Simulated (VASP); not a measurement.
# Se (P1) in VASP: electric field gradients with PBE

Aim: the electric field gradients of Se with PBE.

Everything below comes from runs of VASP 6.6.1. Logs are shortened: lines on timing, memory, paths and dates and some standing lists are left out, and cuts for length are marked.

## (1) The cell of the first run

The typed cell holds 3 atoms: a = 4.366 Å, b = 4.385 Å, c = 4.954 Å, α = 90.21°, β = 90.57°, γ = 120.43°.

## (2) Electric field gradients, PBE (equal xy, yz and zx shear strains of -1 %)

INCAR reads:

```
SYSTEM = Se
PREC = Accurate
ENCUT = 400
EDIFF = 1E-8
ISMEAR = -1
SIGMA = 0.03
LREAL = .FALSE.
LASPH = .TRUE.
NELM = 120
ALGO = Normal
ISIF = 2
LWAVE = .FALSE.
LCHARG = .FALSE.
GGA = PE
LEFG = .TRUE.
NBANDS = 16
GGA_COMPAT = .FALSE.
```

KPOINTS reads:

```
regular mesh
0
G
  6 6 5
  0 0 0
```

POSCAR reads:

```
Se
1.0
    4.3661999489     -0.0218309997     -0.0218309997
   -2.2020061749      3.7921555737     -0.0079907005
   -0.0247680000     -0.0247680000      4.9536000000
Se
3
Direct
    0.2254000000      0.0000000000      0.3333333333
    0.0000000000      0.2254000000      0.6666666667
    0.7746000000      0.7746000000      0.0000000000
```

Potentials or basis: VASP PAW PBE potentials, release 64 (Se).

Launch:

```
$ cat potpaw_PBE.64/Se/POTCAR > POTCAR
$ mpirun -np 1 vasp_std > vasp.out
```

OUTCAR:

```text
SYSTEM = Se
   PREC = Accurate
   ENCUT = 400
   EDIFF = 1E-8
   ISMEAR = -1
   LREAL = .FALSE.
   LASPH = .TRUE.
   NELM = 120
   ISIF = 2
   GGA = PE

 ion  position               nearest neighbor table
   1  0.225  0.000  0.333-   3 2.35   2 2.38
   2  0.000  0.225  0.667-   1 2.38   3 2.39
   3  0.775  0.775  0.000-   1 2.35   2 2.39

  LATTYP: Found a triclinic cell.
 ALAT       =     4.3663091025
 B/A-ratio  =     2.0772100272
 C/A-ratio  =     1.0043097986
 COS(alpha) =     0.0021551915
 COS(beta)  =     0.5064554505
 COS(gamma) =     0.7234117948

  Lattice vectors:

 A1 = (  -4.3661999489,   0.0218309997,   0.0218309997)
 A2 = (  -6.5551617229,  -3.7732615743,   5.0052526999)
 A3 = (  -2.2020061749,   3.7921555737,  -0.0079907005)

Analysis of symmetry for initial positions (statically):
=====================================================================
 Subroutine PRICEL returns:
 Original cell was already a primitive cell.

 Routine SETGRP: Setting up the symmetry group for a
 triclinic supercell.

 Subroutine GETGRP returns: Found  1 space group operations
 (whereof  1 operations were pure point group operations)
 out of a pool of  2 trial point group operations.

The static configuration has the point symmetry C_1 .

Analysis of symmetry for dynamics (positions and initial velocities):
=====================================================================
 Subroutine PRICEL returns:
 Original cell was already a primitive cell.

 Routine SETGRP: Setting up the symmetry group for a
 triclinic supercell.

 Subroutine GETGRP returns: Found  1 space group operations
 (whereof  1 operations were pure point group operations)
 out of a pool of  2 trial point group operations.

The dynamic configuration has the point symmetry C_1 .

 Subroutine INISYM returns: Found  1 space group operations
 (whereof  1 operations are pure point group operations),
 and found     1 'primitive' translations

----------------------------------------------------------------------------------------

                                     Primitive cell

  volume of cell :      81.7760

  direct lattice vectors                    reciprocal lattice vectors
     4.366199949 -0.021831000 -0.021831000     0.229708137  0.133389370  0.001815488
    -2.202006175  3.792155574 -0.007990700     0.001329029  0.264476794  0.001329029
    -0.024768000 -0.024768000  4.953600000     0.001014490  0.001014490  0.201883530

  length of vectors
     4.366309103  4.385127015  4.953723838     0.265634803  0.264483473  0.201888628

  position of ions in fractional coordinates (direct lattice)
     0.225400000  0.000000000  0.333333333
     1.000000000  0.225400000  0.666666667
     0.774600000  0.774600000  0.000000000

  ion indices of the primitive-cell ions
   primitive index   ion index
                 1           1
                 2           2
                 3           3

----------------------------------------------------------------------------------------

 KPOINTS: regular mesh

Automatic generation of k-mesh.
 Grid dimensions read from file:
 generate k-points for:    6    6    5

 Generating k-lattice:

  Cartesian coordinates                     Fractional coordinates (reciprocal lattice)
     0.038284690  0.022231562  0.000302581     0.166666667 -0.000000000 -0.000000000
     0.000221505  0.044079466  0.000221505     0.000000000  0.166666667  0.000000000
     0.000202898  0.000202898  0.040376706    -0.000000000 -0.000000000  0.200000000

  Length of vectors
     0.044272467  0.044080579  0.040377726

  Shift w.r.t. Gamma in fractional coordinates (k-lattice)
     0.000000000  0.000000000  0.000000000

 Subroutine IBZKPT returns following result:
 ===========================================

 Found     92 irreducible k-points:

 Following reciprocal coordinates:
            Coordinates               Weight
  0.000000  0.000000  0.000000      1.000000
  0.166667  0.000000 -0.000000      2.000000
  0.333333  0.000000  0.000000      2.000000
  0.500000  0.000000  0.000000      1.000000
 -0.000000  0.166667  0.000000      2.000000
  0.166667  0.166667 -0.000000      2.000000
[... 16 lines left out ...]
  0.333333  0.000000  0.200000      2.000000
  0.500000  0.000000  0.200000      2.000000
 [... further k-points ...]
   k-points           NKPTS =     92   k-points in BZ     NKDIM =     92   number of bands    NBANDS=     16
   number of dos      NEDOS =    301   number of ions     NIONS =      3
   total plane-waves  NPLWV =  26880
   dimension x,y,z NGX =    28 NGY =   30 NGZ =   32
   dimension x,y,z NGXF=    56 NGYF=   60 NGZF=   64
   ions per type =               3
   NGX,Y,Z   is equivalent  to a cutoff of  10.66, 11.37, 10.74 a.u.
   NGXF,Y,Z  is equivalent  to a cutoff of  21.32, 22.75, 21.48 a.u.
 SYSTEM =  Se
   PREC   = accura    normal or accurate (medium, high low for compatibility)
   ISTART =      0    job   : 0-new  1-cont  2-samecut
   ICHARG =      2    charge: 1-file 2-atom 10-const
   ISPIN  =      1    spin polarized calculation?
   LNONCOLLINEAR =      F non collinear calculations
   LSORBIT =      F    spin-orbit coupling
   LASPH  =      T    aspherical Exc in radial PAW
   ENCUT  =  400.0 eV  29.40 Ry    5.42 a.u.   7.12  7.15  8.08*2*pi/ulx,y,z
   NELM   =    120;   NELMIN=  2; NELMDL= -5     # of ELM steps
   EDIFF  = 0.1E-07   stopping-criterion for ELM
   LREAL  =      F    real-space projection
   EDIFFG = 0.1E-06   stopping-criterion for IOM
   NSW    =      0    number of steps for IOM
   IBRION =     -1    ionic relax: 0-MD 1-quasi-New 2-CG
   NFREE  =      0    steps in history (QN), initial steepest desc. (CG)
   ISIF   =      2    stress and relaxation
   ISYM   =      2    0-nonsym 1-usesym 2-fastsym
   POTIM  = 0.5000    time-step for ionic-motion
   TEBEG  =    0.0;   TEEND  =   0.0 temperature during run
   PSTRESS=    0.0 pullay stress
   NELECT =      18.0000    total number of electrons
   NUPDOWN=      -1.0000    fix difference up-down
   EMIN   =  10.00;   EMAX   =-10.00  energy-range for DOS
   EFERMI =   0.00;   METHOD = LEGACY
   ISMEAR =    -1;   SIGMA  =   0.03  broadening in eV -4-tet -1-fermi 0-gaus
   EFERMI_NEDOS =   21; number of points for ismear=-14 and -15
   IALGO  =     38    algorithm
   IMIX   =      4    mixing-type and parameters
     AMIX     =   0.40;   BMIX     =  1.00
     AMIX_MAG =   1.60;   BMIX_MAG =  1.00
  volume/ion in A,a.u.               =      27.26       183.95
  Fermi-wavevector in a.u.,A,eV,Ry     =   0.988455  1.867909 13.293484  0.977044
  Thomas-Fermi vector in A             =   2.119983
   LORBIT       =      0    0 simple, 1 ext, 2 COOP (PROOUT), +10 PAW based schemes
   GGA     = PE    functional components
   LHFCALC =     F    Hartree Fock is set to
   AEXX    =    0.0000 exact exchange contribution
   IVDW    =     0    specifies the selected vdW correction
   LEPSILON=     F    determine dielectric tensor
   LRPA    =     F    only Hartree local field effects (RPA)
 non-spin polarized calculation
  energy-cutoff  :      400.00
  volume of cell :       81.78
 maximum number of plane-waves:      1507
   NGX = 15   NGY = 15   NGZ = 17

 number of electron      18.0000001 magnetization

 Free energy of the ion-electron system (eV)
  ---------------------------------------------------
  ext. energy  EPLUGINS =         0.00000000
  ---------------------------------------------------
  free energy    TOTEN  =       -10.46483001 eV

  energy without entropy =      -10.46483001  energy(sigma->0) =      -10.46483001

 E-fermi :   3.2389     XC(G=0):  -8.8424

 val. band max:        2.5994582175   @ k =   0.5000   0.1667   0.4000
 cond. band min:       3.8557902496   @ k =   0.0000   0.0000   0.4000
 fundamental gap:      1.2563320321
 Fermi energy:         3.2389472160

 k-point     1 :       0.0000    0.0000    0.0000
  band No.  band energies     occupation
      1     -13.1763      2.00000
      2      -9.0953      2.00000
      3      -9.0059      2.00000
      4      -1.1730      2.00000
      5      -1.1528      2.00000
      6      -1.0721      2.00000
[... 8 lines left out ...]
     15       9.1949      0.00000
     16      11.0574      0.00000

 k-point     2 :       0.1667    0.0000   -0.0000
  band No.  band energies     occupation
      1     -13.0691      2.00000
      2      -9.1131      2.00000
      3      -9.0777      2.00000
      4      -1.8614      2.00000
      5      -1.4873      2.00000
      6      -0.8974      2.00000
[... 8 lines left out ...]
     15      10.0653      0.00000
     16      11.0418      0.00000

 k-point     3 :       0.3333    0.0000    0.0000
  band No.  band energies     occupation
      1     -12.8259      2.00000
      2      -9.3420      2.00000
      3      -9.0824      2.00000
      4      -2.3764      2.00000
      5      -1.8914      2.00000
      6      -0.9374      2.00000
[... 8 lines left out ...]
     15      11.2338      0.00000
     16      12.0991      0.00000

 k-point     4 :       0.5000    0.0000    0.0000
  band No.  band energies     occupation
      1     -12.6848      2.00000
      2      -9.4949      2.00000
      3      -9.0786      2.00000
      4      -2.4811      2.00000
      5      -2.0593      2.00000
      6      -0.7898      2.00000
[... 8 lines left out ...]
     15      12.3131      0.00000
     16      12.4229      0.00000
[... 324 lines left out ...]
 k-point    22 :       0.1667    0.0000    0.2000
  band No.  band energies     occupation
      1     -12.8780      2.00000
      2     -10.3530      2.00000
      3      -7.9308      2.00000
      4      -1.9507      2.00000
      5      -1.4706      2.00000
      6      -0.7651      2.00000
[... 8 lines left out ...]
     15      10.0131      0.00000
     16      10.2780      0.00000

 k-point    23 :       0.3333    0.0000    0.2000
  band No.  band energies     occupation
      1     -12.6425      2.00000
      2     -10.2995      2.00000
      3      -8.2835      2.00000
      4      -2.3197      2.00000
      5      -2.0355      2.00000
      6      -0.7271      2.00000
[... 8 lines left out ...]
     15      10.7415      0.00000
     16      11.3094      0.00000

 k-point    24 :       0.5000    0.0000    0.2000
  band No.  band energies     occupation
      1     -12.5109      2.00000
      2     -10.2806      2.00000
      3      -8.4460      2.00000
      4      -2.5425      2.00000
      5      -2.3519      2.00000
      6      -0.9653      2.00000
[... 8 lines left out ...]
     15      12.1319      0.00000
     16      12.3838      0.00000

 [... further k-points ...]

------------------------ aborting loop because EDIFF is reached ----------------------------------------

  FORCE on cell =-STRESS in cart. coord.  units (eV):
  Direction    XX          YY          ZZ          XY          YZ          ZX
  --------------------------------------------------------------------------------------
  -------------------------------------------------------------------------------------
  Total        1.2976800      1.0583324      2.1123847      0.1969445      0.2658560      0.3900367
  in kB       25.4244800     20.7351207     41.3863828      3.8585878      5.2087193      7.6416990
  external PRESSURE =      29.1819945 kB  Pullay stress =       0.0000000 kB

 VOLUME and BASIS-vectors are now :
 -----------------------------------------------------------------------------
  energy-cutoff  :      400.00
  volume of cell :       81.78
      direct lattice vectors                 reciprocal lattice vectors
     4.366199949 -0.021831000 -0.021831000     0.229708137  0.133389370  0.001815488
    -2.202006175  3.792155574 -0.007990700     0.001329029  0.264476794  0.001329029
    -0.024768000 -0.024768000  4.953600000     0.001014490  0.001014490  0.201883530

 POSITION                                       TOTAL-FORCE (eV/Angst)
 -----------------------------------------------------------------------------------
      0.97589     -0.01318      1.64628         0.486613      0.085723      0.175669
     -0.51284      0.83824      3.30060        -0.169298      0.292937      0.019714
      1.67638      2.92049     -0.02310        -0.317314     -0.378660     -0.195383
 -----------------------------------------------------------------------------------
    total drift:                                0.000035      0.000059     -0.000013

  FREE ENERGIE OF THE ION-ELECTRON SYSTEM (eV)
  ---------------------------------------------------
  free  energy   TOTEN  =       -10.4648300064 eV

  energy  without entropy=      -10.4648300064  energy(sigma->0) =      -10.46483001

 Electric field gradients (V/A^2)
---------------------------------------------------------------------
 ion       V_xx      V_yy      V_zz      V_xy      V_xz      V_yz
---------------------------------------------------------------------
   1     163.900  -340.208   176.308    -7.406    -5.124   325.034
   2    -211.013    40.364   170.649  -224.029  -292.132  -169.922
   3    -216.242    42.804   173.438   215.798   281.986  -169.856
---------------------------------------------------------------------

 Electric field gradients after diagonalization (V/A^2)
 (convention: |V_zz| > |V_xx| > |V_yy|)
----------------------------------------------------------------------
 ion       V_xx      V_yy      V_zz     asymmetry (V_yy - V_xx)/ V_zz
----------------------------------------------------------------------
   1     333.555   163.568  -497.124       0.342
   2     338.454   171.549  -510.004       0.327
   3     334.767   164.612  -499.380       0.341
----------------------------------------------------------------------

           NMR quadrupolar parameters

 Cq : quadrupolar parameter    Cq=e*Q*V_zz/h
 eta: asymmetry parameters     (V_yy - V_xx)/ V_zz
 Q  : nuclear electric quadrupole moment in mb (millibarn)
----------------------------------------------------------------------
 ion       Cq(MHz)       eta       Q (mb)
----------------------------------------------------------------------
   1      -1.202       0.342       1.000
   2      -1.233       0.327       1.000
   3      -1.207       0.341       1.000
----------------------------------------------------------------------
```

Run time: 52 s. Hardware: 1 thread of AMD EPYC 7R13 (Zen 3), shared host; peak memory 0.17 GiB.

What came out:

```
Free energy                             : -10.4648 eV
Pressure                                : 2.9 GPa
Largest force                           : 0.531 eV/Å
Band gap on the k mesh                  : 1.26 eV (least direct gap 1.50 eV)
Largest electric field gradient by atom : Se -497.1, -510.0, -499.4 V/Å²
```

Forces in eV/Å, atoms in the order of the input:
```
Se   0.487  0.086  0.176
Se  -0.169  0.293  0.020
Se  -0.317 -0.379 -0.195
```

Stress tensor (GPa, compression positive):
```
2.54 0.39 0.76
0.39 2.07 0.52
0.76 0.52 4.14
```

Electric field gradients, principal values (V/Å²):
| atom | least | middle | greatest (by size) |
| --- | --- | --- | --- |
| 1 Se | 163.568 | 333.555 | -497.124 |
| 2 Se | 171.549 | 338.454 | -510.004 |
| 3 Se | 164.612 | 334.767 | -499.380 |

Caveat: the cell differs from its parent crystal (equal xy, yz and zx shear strains of -1 %); without QUAD_EFG the Cq values of the log hold for a quadrupole moment of 1 mb, not for the nuclei.
